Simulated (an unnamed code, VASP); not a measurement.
**Two plane-wave programs on Nb3H2**

```
Nb H
1.0
     2.54589    1.46987    5.29281
    -2.54589    1.46987    5.29281
     0.00000   -2.93975    5.29281
Nb H
6 4
Cartesian
  -0.8117 -1.4699 6.6160
  1.6788 0.0320 6.6160
  -0.8671 1.4379 6.6160
  0.8117 1.4699 9.2624
  -1.6788 -0.0320 9.2624
  0.8671 -1.4379 9.2624
  0.0000 0.0000 13.1812
  0.0000 0.0000 10.6364
  0.0000 0.0000 2.6972
  0.0000 0.0000 5.2420
```

Alike in both runs: functional PBE; k mesh 6 × 6 × 6; occupations gaussian, width 0.1 eV; no spin polarisation.

The unnamed code relaxed the structure, and its values are those at the end. VASP's run is a single point on that final structure, the one shown.

|  | VASP | unnamed code |
| --- | --- | --- |
| version | VASP 6.6.1 | unnamed code |
| potentials or method | VASP PAW PBE potentials, release 64 (Nb_sv, H) | scalar-relativistic, plane waves, PAW |
| plane-wave cutoff (eV) | 520 | 420 |
| valence electrons in the cell | 82 | 82 |

```tsv
	VASP	unnamed code	unnamed code less VASP
gap on the k mesh at the Fermi level (eV)	none	none	-
pressure (GPa)	-0.2	0.2	+0.40
rms of the force components (eV/Å)	0.011	0.010	-0.0009
```

A gap of «none» marks a metal or a gap that the smearing closes. The functional is the same, so the differences come from potentials, cutoffs and numerics.

Run times:

|  | unnamed code | VASP |
| --- | --- | --- |
| wall time | 76 s | not given |
| run on | 1 thread | 1 core |
| processor | Intel Xeon Platinum 8375C (Ice Lake) | virtual AMD Turin |
| launch command | `dft run input.yaml --threads 1 --pin off --max-ram 2560MiB --backend cpu --events-out ev --progress --plain --runs-dir out` | `mpirun -np 1 vasp_std > vasp.out` |

Each time is that of a single run on a host shared with other jobs, which can slow it. The unnamed code's time covers its whole relaxation, of 7 steps. The unnamed code was a development build.
